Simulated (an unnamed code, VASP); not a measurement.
# Nb in VASP and in the unnamed code

```xyz
1
Lattice="-1.6640 1.6640 1.6640 1.6640 -1.6640 1.6640 1.6640 1.6640 -1.6640" Properties=species:S:1:pos:R:3 pbc="T T T"
Nb    0.0000    0.0000    0.0000
```

Alike in both runs: task relaxation of cell and atoms; functional B3LYP; k mesh 6 × 6 × 6; occupations fermi-dirac, width 0.05 eV; no spin polarisation.

|  | VASP | unnamed code |
| --- | --- | --- |
| version | VASP 6.6.1 | unnamed code |
| potentials or method | VASP PAW PBE potentials, release 64 (Nb_sv) | unnamed-code PAW |
| plane-wave cutoff (eV) | 500 | 420 |
| valence electrons in the cell | 13 | 13 |

```tsv
	VASP	unnamed code	unnamed code less VASP
gap on the k mesh at the Fermi level, each at its own relaxed structure (eV)	none	none	-
relaxed volume (Å³/atom)	18.01	18.03	+0.025
relaxed length of the cell vector where the two differ most in proportion (Å)	2.860	2.861	+0.0013
```

VASP's potentials were made for PBE, not for B3LYP. A gap of «none» marks a metal or a gap that the smearing closes.

The k mesh is coarse, so the values compare programs but aren't converged. Noted on the unnamed code's run: the plane-wave basis is chosen anew once the cell has moved, so the energies of steps on either side of that aren't comparable.

How long it took:

|  | VASP | unnamed code |
| --- | --- | --- |
| wall time | not given | 30 s |
| run on | 1 core | 2 threads |
| processor | Intel Xeon Platinum 8488C (Sapphire Rapids) | Intel Xeon at 2.7 GHz |
| launch command | `mpirun -np 1 vasp_std > vasp.out` | `dft run input.yaml --threads 2 --pin off --max-ram 5632MiB --backend cpu --events-out ev --progress --plain --runs-dir out` |

Each time is that of a single run on a shared host, so it is rough. The unnamed code's time covers its whole relaxation, of 5 steps. The unnamed code was a development build. These times show the scale of the cost.
